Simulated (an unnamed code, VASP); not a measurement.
H4SO5 in VASP and in the unnamed code

```
H S O
1.0
     7.22968    0.00000    0.00000
     0.00000    7.04961    0.00000
    -2.38570    0.00000    7.90777
H S O
16 4 20
Direct
  0.22451 0.86241 0.28127
  0.22451 0.13759 0.78127
  0.60531 0.06652 0.61030
  0.42032 0.56944 0.91820
  0.42032 0.43056 0.41820
  0.60531 0.93348 0.11030
  0.93021 0.55673 0.92212
  0.93021 0.44327 0.42212
  0.08761 0.94279 0.09193
  0.26056 0.08294 0.21190
  0.74949 0.58240 0.30618
  0.79040 0.36854 0.23251
  0.79040 0.63146 0.73251
  0.74949 0.41760 0.80618
  0.08761 0.05721 0.59193
  0.26056 0.91706 0.71190
  0.75551 0.90454 0.46530
  0.26101 0.40687 0.05019
  0.26101 0.59313 0.55019
  0.75551 0.09546 0.96530
  0.83671 0.23533 0.09682
  0.18207 0.72690 0.41287
  0.18207 0.27310 0.91287
  0.83671 0.76467 0.59682
  0.67685 0.81487 0.29718
  0.32901 0.31350 0.21688
  0.32901 0.68650 0.71688
  0.67685 0.18513 0.79718
  0.57035 0.99867 0.49757
  0.45355 0.49565 0.02659
  0.45355 0.50435 0.52659
  0.57035 0.00133 0.99757
  0.89287 0.05796 0.46352
  0.12771 0.56548 0.04702
  0.12771 0.43452 0.54702
  0.89287 0.94204 0.96352
  0.22275 0.94739 0.18072
  0.79242 0.44781 0.33611
  0.79242 0.55219 0.83611
  0.22275 0.05261 0.68072
```

Alike in both runs: task electric field gradients; functional r2SCAN; k mesh 3 × 3 × 3; occupations fermi-dirac, width 0.02 eV; no spin polarisation.

|  | VASP | unnamed code |
| --- | --- | --- |
| version | VASP 6.6.1 | unnamed code |
| potentials or method | VASP PAW PBE potentials, release 64 (H, S, O) | plane-wave PAW, scalar-relativistic |
| plane-wave cutoff (eV) | 520 | 500 |
| valence electrons in the cell | 160 | 160 |

The unnamed code gave:

* gap on the k mesh at the Fermi level (eV): 6.28
* pressure (GPa): -3.5
* traceless stress, the component that is largest in VASP (GPa): 0.75
* rms of the force components (eV/Å): 0.263
* size of Vzz on the site where it differs most (V/Å²): 46.0

**Question.** What did VASP give for the same quantities?

**Answer.** gap on the k mesh at the Fermi level (eV): 6.26; pressure (GPa): -4.3; traceless stress, the component that is largest in VASP (GPa): 0.85; rms of the force components (eV/Å): 0.289; size of Vzz on the site where it differs most (V/Å²): 52.4.

VASP's potentials were made for PBE, not for r2SCAN. Atom by atom the forces differ by 0.079 eV/Å (rms over components).

Run times:

|  | VASP | unnamed code |
| --- | --- | --- |
| wall time | not given | 164 s |
| run on | 1 core | 1 thread |
| processor | Intel Xeon Platinum 8375C (Ice Lake) | Arm Neoverse V2 |
| launch command | `mpirun -np 1 vasp_std > vasp.out` | `dft run input.yaml --threads 1 --pin off --max-ram 2560MiB --backend cpu --events-out ev --progress --plain --runs-dir out` |

Each run was timed once on a shared host, so it is rough. A time includes anything else that the run computed. The unnamed code was a development build. These times show the scale of the cost.
